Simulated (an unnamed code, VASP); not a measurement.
## One calculation of Te2Mo, two programs

```
Mo Te
1.0
     3.50500    0.00000    0.00000
    -1.75250    3.03542    0.00000
     0.00000    0.00000   32.00000
Mo Te
1 2
Direct
  0.00000 0.00000 0.50000
  0.33333 0.66667 0.55234
  0.33333 0.66667 0.44766
```

Alike in both runs: task single point; functional PBE; dispersion D3(BJ); k mesh 9 × 9 × 1; occupations gaussian, width 0.02 eV; no spin polarisation.

|  | VASP | unnamed code |
| --- | --- | --- |
| version | VASP 6.6.1 | unnamed code |
| potentials or method | VASP PAW PBE potentials, release 64 (Mo_sv, Te), cutoff 400 eV | scalar-relativistic, plane waves, PAW |
| valence electrons in the cell | 26 | 46 |

```tsv
	VASP	unnamed code	unnamed code less VASP
gap on the k mesh at the Fermi level (eV)	1.00	1.00	+0.004
least direct gap on the mesh (eV)	1.00	1.00	+0.004
rms of the force components (eV/Å)	1.122	1.109	-0.0135
```

Atom by atom the forces differ by 0.014 eV/Å (rms over components). VASP's potentials hold 26 valence electrons a cell and the unnamed code's 46, so a difference there can come from the potentials and not from the codes.

Spin-orbit coupling is off throughout.

Cost of the runs:

- unnamed code: 11 s of wall time on 1 thread of an Arm Neoverse V2, started by `dft run input.yaml --threads 1 --pin off --max-ram 3072MiB --backend cpu --events-out ev --progress --plain --runs-dir out`.

Each run was timed once on a host shared with other jobs, which can slow it. A time includes anything else that the run computed. The unnamed code was a development build.
